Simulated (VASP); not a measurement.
# Rh (Fm-3m) in VASP: single point with LDA

Aim: the single point of Rh with LDA.

Everything below comes from runs of VASP 6.6.1. Logs are shortened: lines on timing, memory, paths and dates and some standing lists are left out, and cuts for length are marked.

### 1 The cell of the first run

It takes space group Fm-3m (No. 225, cubic). The conventional cell has a = 3.755 Å, b = 3.755 Å, c = 3.755 Å, α = 90.00°, β = 90.00°, γ = 90.00°. Rh (site symmetry m-3m) has 12 Rh at 2.66 Å within 3.5 Å.

### 2 Single point, LDA

The input, INCAR:

```
PREC = Accurate ; ENCUT = 500
EDIFF = 1E-6 ; ISMEAR = -1
SIGMA = 0.1 ; LREAL = False
LASPH = True ; NELM = 120
ALGO = Normal ; ISIF = 2
LWAVE = False ; LCHARG = False
GGA = CA ; NBANDS = 14
GGA_COMPAT = False
```

The input, KPOINTS:

```
regular mesh
0
Gamma
  18 18 18
```

The input, POSCAR:

```
Rh
1.0
    0.0000000017      1.8776053749      1.8776053782
    1.8776053832     -0.0000000033      1.8776053832
    1.8776053782      1.8776053749      0.0000000017
Rh
1
Direct
    0.0000000000      0.0000000000      0.0000000000
```

Potentials or basis: VASP PAW LDA potentials, release 64 (Rh_pv).

Run with:

```bash
$ cat potpaw_LDA.64/Rh_pv/POTCAR > POTCAR
$ mpirun -np 1 vasp_std > vasp.out
```

OUTCAR:

```text
PREC = Accurate
   ENCUT = 500
   EDIFF = 1E-6
   ISMEAR = -1
   LREAL = False
   LASPH = True
   NELM = 120
   ISIF = 2
   GGA = CA

 ion  position               nearest neighbor table
   1  0.000  0.000  0.000-

  LATTYP: Found a face centered cubic cell.
 ALAT       =     3.7552107664

  Lattice vectors:

 A1 = (   0.0000000017,   1.8776053749,   1.8776053782)
 A2 = (   1.8776053832,  -0.0000000033,   1.8776053832)
 A3 = (   1.8776053782,   1.8776053749,   0.0000000017)

Analysis of symmetry for initial positions (statically):
=====================================================================
 Subroutine PRICEL returns:
 Original cell was already a primitive cell.

 Routine SETGRP: Setting up the symmetry group for a
 face centered cubic supercell.

 Subroutine GETGRP returns: Found 48 space group operations
 (whereof 48 operations were pure point group operations)
 out of a pool of 48 trial point group operations.

The static configuration has the point symmetry O_h .

Analysis of symmetry for dynamics (positions and initial velocities):
=====================================================================
 Subroutine PRICEL returns:
 Original cell was already a primitive cell.

 Routine SETGRP: Setting up the symmetry group for a
 face centered cubic supercell.

 Subroutine GETGRP returns: Found 48 space group operations
 (whereof 48 operations were pure point group operations)
 out of a pool of 48 trial point group operations.

The dynamic configuration has the point symmetry O_h .

 Subroutine INISYM returns: Found 48 space group operations
 (whereof 48 operations are pure point group operations),
 and found     1 'primitive' translations

----------------------------------------------------------------------------------------

                                     Primitive cell

  volume of cell :      13.2386

  direct lattice vectors                    reciprocal lattice vectors
     0.000000002  1.877605375  1.877605378    -0.266296638  0.266296638  0.266296639
     1.877605383 -0.000000003  1.877605383     0.266296637 -0.266296638  0.266296637
     1.877605378  1.877605375  0.000000002     0.266296639  0.266296638 -0.266296638

  length of vectors
     2.655334988  2.655334998  2.655334988     0.461239308  0.461239306  0.461239308

  position of ions in fractional coordinates (direct lattice)
     0.000000000  0.000000000  0.000000000

  ion indices of the primitive-cell ions
   primitive index   ion index
                 1           1

----------------------------------------------------------------------------------------

 KPOINTS: regular mesh

Automatic generation of k-mesh.
 Grid dimensions read from file:
 generate k-points for:   18   18   18

 Generating k-lattice:

  Cartesian coordinates                     Fractional coordinates (reciprocal lattice)
    -0.014794258  0.014794258  0.014794258     0.055555556 -0.000000000 -0.000000000
     0.014794258 -0.014794258  0.014794258    -0.000000000  0.055555556 -0.000000000
     0.014794258  0.014794258 -0.014794258     0.000000000 -0.000000000  0.055555556

  Length of vectors
     0.025624406  0.025624406  0.025624406

  Shift w.r.t. Gamma in fractional coordinates (k-lattice)
     0.000000000  0.000000000  0.000000000

 Subroutine IBZKPT returns following result:
 ===========================================

 Found    195 irreducible k-points:

 Following reciprocal coordinates:
            Coordinates               Weight
  0.000000  0.000000  0.000000      1.000000
  0.055556 -0.000000  0.000000      8.000000
  0.111111 -0.000000  0.000000      8.000000
  0.166667 -0.000000 -0.000000      8.000000
  0.222222  0.000000 -0.000000      8.000000
  0.277778  0.000000  0.000000      8.000000
[... 16 lines left out ...]
 -0.277778  0.055556 -0.000000     24.000000
 -0.222222  0.055556 -0.000000     24.000000
 [... further k-points ...]
   k-points           NKPTS =    195   k-points in BZ     NKDIM =    195   number of bands    NBANDS=     14
   number of dos      NEDOS =    301   number of ions     NIONS =      1
   total plane-waves  NPLWV =   8000
   dimension x,y,z NGX =    20 NGY =   20 NGZ =   20
   dimension x,y,z NGXF=    40 NGYF=   40 NGZF=   40
   ions per type =               1
   NGX,Y,Z   is equivalent  to a cutoff of  12.52, 12.52, 12.52 a.u.
   NGXF,Y,Z  is equivalent  to a cutoff of  25.04, 25.04, 25.04 a.u.
 SYSTEM =  unknown system
   PREC   = accura    normal or accurate (medium, high low for compatibility)
   ISTART =      0    job   : 0-new  1-cont  2-samecut
   ICHARG =      2    charge: 1-file 2-atom 10-const
   ISPIN  =      1    spin polarized calculation?
   LNONCOLLINEAR =      F non collinear calculations
   LSORBIT =      F    spin-orbit coupling
   LASPH  =      T    aspherical Exc in radial PAW
   ENCUT  =  500.0 eV  36.75 Ry    6.06 a.u.   4.84  4.84  4.84*2*pi/ulx,y,z
   NELM   =    120;   NELMIN=  2; NELMDL= -5     # of ELM steps
   EDIFF  = 0.1E-05   stopping-criterion for ELM
   LREAL  =      F    real-space projection
   EDIFFG = 0.1E-04   stopping-criterion for IOM
   NSW    =      0    number of steps for IOM
   IBRION =     -1    ionic relax: 0-MD 1-quasi-New 2-CG
   NFREE  =      0    steps in history (QN), initial steepest desc. (CG)
   ISIF   =      2    stress and relaxation
   ISYM   =      2    0-nonsym 1-usesym 2-fastsym
   POTIM  = 0.5000    time-step for ionic-motion
   TEBEG  =    0.0;   TEEND  =   0.0 temperature during run
   PSTRESS=    0.0 pullay stress
   NELECT =      15.0000    total number of electrons
   NUPDOWN=      -1.0000    fix difference up-down
   EMIN   =  10.00;   EMAX   =-10.00  energy-range for DOS
   EFERMI =   0.00;   METHOD = LEGACY
   ISMEAR =    -1;   SIGMA  =   0.10  broadening in eV -4-tet -1-fermi 0-gaus
   EFERMI_NEDOS =   21; number of points for ismear=-14 and -15
   IALGO  =     38    algorithm
   IMIX   =      4    mixing-type and parameters
     AMIX     =   0.40;   BMIX     =  1.00
     AMIX_MAG =   1.60;   BMIX_MAG =  1.00
  volume/ion in A,a.u.               =      13.24        89.34
  Fermi-wavevector in a.u.,A,eV,Ry     =   1.706702  3.225198 39.631463  2.912830
  Thomas-Fermi vector in A             =   2.785689
   LORBIT       =      0    0 simple, 1 ext, 2 COOP (PROOUT), +10 PAW based schemes
   GGA     = CA    functional components
   LHFCALC =     F    Hartree Fock is set to
   AEXX    =    0.0000 exact exchange contribution
   IVDW    =     0    specifies the selected vdW correction
   LEPSILON=     F    determine dielectric tensor
   LRPA    =     F    only Hartree local field effects (RPA)
 non-spin polarized calculation
  energy-cutoff  :      500.00
  volume of cell :       13.24
 maximum number of plane-waves:       347
   NGX =  9   NGY =  9   NGZ =  9

 number of electron      15.0000002 magnetization

 Free energy of the ion-electron system (eV)
  ---------------------------------------------------
  ext. energy  EPLUGINS =         0.00000000
  ---------------------------------------------------
  free energy    TOTEN  =        -8.70417675 eV

  energy without entropy =       -8.66321723  energy(sigma->0) =       -8.68369699

 E-fermi :  12.4183     XC(G=0): -14.5940

 val. band max:       12.4116417329   @ k =   0.3333   0.1111   0.0000
 cond. band min:      12.4209730894   @ k =  -0.2778   0.3333   0.1111
 fundamental gap:      0.0093313565
 Fermi energy:        12.4183482160

 k-point     1 :       0.0000    0.0000    0.0000
  band No.  band energies     occupation
      1     -33.8070      2.00000
      2     -33.8070      2.00000
      3     -33.8070      2.00000
      4       4.1135      2.00000
      5       9.1270      2.00000
      6       9.1270      2.00000
      7       9.1270      2.00000
      8      11.3817      1.99994
      9      11.3817      1.99994
     10      28.3353      0.00000
     11      32.6638      0.00000
     12      33.9579      0.00000
     13      33.9579      0.00000
     14      33.9579      0.00000

 k-point     2 :       0.0556   -0.0000    0.0000
  band No.  band energies     occupation
      1     -33.8337      2.00000
      2     -33.8106      2.00000
      3     -33.8106      2.00000
      4       4.2432      2.00000
      5       9.0674      2.00000
      6       9.1790      2.00000
      7       9.1790      2.00000
      8      11.3514      1.99995
      9      11.3514      1.99995
     10      28.5320      0.00000
     11      32.6627      0.00000
     12      33.2691      0.00000
     13      34.1537      0.00000
     14      34.1537      0.00000

 k-point     3 :       0.1111   -0.0000    0.0000
  band No.  band energies     occupation
      1     -33.9100      2.00000
      2     -33.8208      2.00000
      3     -33.8208      2.00000
      4       4.6144      2.00000
      5       8.9190      2.00000
      6       9.3150      2.00000
      7       9.3150      2.00000
      8      11.2857      1.99998
      9      11.2857      1.99998
     10      29.0631      0.00000
     11      31.8216      0.00000
     12      32.6663      0.00000
     13      34.7230      0.00000
     14      34.7230      0.00000
[... 324 lines left out ...]
 k-point    23 :      -0.2778    0.0556   -0.0000
  band No.  band energies     occupation
      1     -34.3601      2.00000
      2     -33.9113      2.00000
      3     -33.8740      2.00000
      4       6.2214      2.00000
      5       9.2829      2.00000
      6       9.4935      2.00000
      7       9.5161      2.00000
      8      11.5570      1.99964
      9      12.3723      1.22641
     10      26.4066      0.00000
     11      29.7873      0.00000
     12      32.6650      0.00000
     13      35.4721      0.00000
     14      37.8063      0.00000

 k-point    24 :      -0.2222    0.0556   -0.0000
  band No.  band energies     occupation
      1     -34.2183      2.00000
      2     -33.8904      2.00000
      3     -33.8533      2.00000
      4       5.9853      2.00000
      5       8.7750      2.00000
      6       9.5487      2.00000
      7       9.6025      2.00000
      8      11.1617      1.99999
      9      11.8938      1.98952
     10      28.1092      0.00000
     11      30.2505      0.00000
     12      32.6651      0.00000
     13      35.6889      0.00000
     14      37.5038      0.00000

 [... further k-points ...]

------------------------ aborting loop because EDIFF is reached ----------------------------------------

  FORCE on cell =-STRESS in cart. coord.  units (eV):
  Direction    XX          YY          ZZ          XY          YZ          ZX
  --------------------------------------------------------------------------------------
  -------------------------------------------------------------------------------------
  Total        0.0783115      0.0783115      0.0783115     -0.0000000     -0.0000000      0.0000000
  in kB        9.4774849      9.4774849      9.4774849     -0.0000000     -0.0000000      0.0000000
  external PRESSURE =       9.4774849 kB  Pullay stress =       0.0000000 kB

 VOLUME and BASIS-vectors are now :
 -----------------------------------------------------------------------------
  energy-cutoff  :      500.00
  volume of cell :       13.24
      direct lattice vectors                 reciprocal lattice vectors
     0.000000002  1.877605375  1.877605378    -0.266296638  0.266296638  0.266296639
     1.877605383 -0.000000003  1.877605383     0.266296637 -0.266296638  0.266296637
     1.877605378  1.877605375  0.000000002     0.266296639  0.266296638 -0.266296638

 POSITION                                       TOTAL-FORCE (eV/Angst)
 -----------------------------------------------------------------------------------
      0.00000      0.00000      0.00000        -0.000000      0.000000      0.000000
 -----------------------------------------------------------------------------------
    total drift:                                0.000000      0.000000      0.000000

  FREE ENERGIE OF THE ION-ELECTRON SYSTEM (eV)
  ---------------------------------------------------
  free  energy   TOTEN  =        -8.7041767545 eV

  energy  without entropy=       -8.6632172338  energy(sigma->0) =       -8.68369699
```

Wall time 44 s (1 thread of Intel Xeon 8481C, shared host); peak memory 0.15 GiB.

What came out:

| Property | Result |
| --- | --- |
| Free energy | -8.7042 eV |
| Pressure | 0.9 GPa |
| Band gap on the k mesh | zero (an odd number of electrons rules out a gap without spin polarisation) |
